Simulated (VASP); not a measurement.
Set up this calculation in VASP 6.6.1, as the native input.

```yaml
Task: electric field gradients
Functional: PBE
Potentials_or_basis: VASP PAW PBE potentials, release 64 (Cs_sv, Cl)
Cutoff: 400 eV
k_mesh: 6 × 6 × 6
Occupations: fermi-dirac, width 0.02 eV
Spin: no spin polarisation
Dipole_correction: no
Further_INCAR_settings: ALGO = Normal; EDIFF = 1e-08; NBANDS = 15
```

The structure of CsCl lies in POSCAR:

```
CsCl
1.0
    0.0000000000      3.5675512124      3.5675512124
    3.5675512124      0.0000000000      3.5675512124
    3.5675512124      3.5675512124      0.0000000000
Cs Cl
1 1
Direct
    0.0000000000      0.0000000000      0.0000000000
    0.5000000000      0.5000000000      0.5000000000
```

This cell differs from its parent crystal: volume scaled by 1.05.

The input as run:

INCAR

```
SYSTEM = CsCl
  PREC = Accurate
  ENCUT = 400
  EDIFF = 1E-8
  ISMEAR = -1
  SIGMA = 0.02
  LREAL = .FALSE.
  LASPH = .TRUE.
  NELM = 120
  ALGO = Normal
  ISIF = 2
  LWAVE = .FALSE.
  LCHARG = .FALSE.
  GGA = PE
  LEFG = .TRUE.
  NBANDS = 15
  GGA_COMPAT = .FALSE.
```

KPOINTS

```
Automatic mesh
0
G
  6 6 6
  0 0 0
```

Potentials or basis: VASP PAW PBE potentials, release 64 (Cs_sv, Cl).

Run with:

```console
$ cat potpaw_PBE.64/Cs_sv/POTCAR potpaw_PBE.64/Cl/POTCAR > POTCAR
$ mpirun -np 1 vasp_std > vasp.out
```

Results of the run:

```
Pressure               : -0.3 GPa
Band gap on the k mesh : 4.76 eV, direct
```

Caveat: without QUAD_EFG the Cq values of the log hold for a quadrupole moment of 1 mb, not for the nuclei; spin-orbit coupling is left out, which moves the levels of the heavy elements.

Run time: 37 s on 1 thread of Intel Xeon 8259CL, on a shared host, peak memory 0.2 GiB.
